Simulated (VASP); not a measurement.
Write the native input for VASP 6.6.1 that does the following.

| Property | Result |
| --- | --- |
| Task | single point |
| Functional | LDA |
| Potentials or basis | VASP PAW LDA potentials, release 64 (Sr_sv, Cl) |
| Cutoff | 520 eV |
| k mesh | 5 × 5 × 5 |
| Occupations | methfessel-paxton, width 0.025 eV |
| Spin | no spin polarisation |
| Dipole correction | no |
| Further INCAR settings | ALGO = Normal; EDIFF = 1e-06; NBANDS = 19 |

The structure of SrCl2 lies in POSCAR:

```
SrCl2
1.0
    0.0000000000      3.4883500000      3.4883500000
    3.4883500000      0.0000000000      3.4883500000
    3.4883500000      3.4883500000      0.0000000000
Sr Cl
1 2
Direct
   -0.0097240000     -0.0002240000     -0.0007080000
    0.7494120000      0.7559290000      0.7488050000
    0.2603750000      0.2503140000      0.2444680000
```

One way to write it, as run:

INCAR

```
PREC     = Accurate       # precision mode
ENCUT    = 520            # plane-wave cutoff, eV
EDIFF    = 1E-6           # SCF threshold, eV
ISMEAR   = 1              # smearing method
SIGMA    = 0.025          # smearing width, eV
LREAL    = False          # projectors in reciprocal space
LASPH    = True           # aspherical terms in the spheres
NELM     = 100            # most SCF steps
ALGO     = Normal         # electronic algorithm
ISIF     = 2              # what is computed and relaxed
LWAVE    = False          # write WAVECAR
LCHARG   = False          # write CHGCAR
GGA      = CA             # functional
NBANDS   = 19             # bands
```

KPOINTS

```
Automatic mesh
0
Gamma
  5 5 5
```

Potentials or basis: VASP PAW LDA potentials, release 64 (Sr_sv, Cl).

The run is started by

```bash
$ cat potpaw_LDA.64/Sr_sv/POTCAR potpaw_LDA.64/Cl/POTCAR > POTCAR
$ mpirun -np 1 vasp_std > vasp.out
```

Results of the run:

```yaml
Pressure: -2.6 GPa
Largest_force: 0.190 eV/Å
Band_gap_on_the_k_mesh: 4.95 eV (least direct gap 5.23 eV)
```

It took 49 s on 1 thread of AMD EPYC 9R45 96-Core Processor (Zen 5) (shared host), peak memory 0.22 GiB.
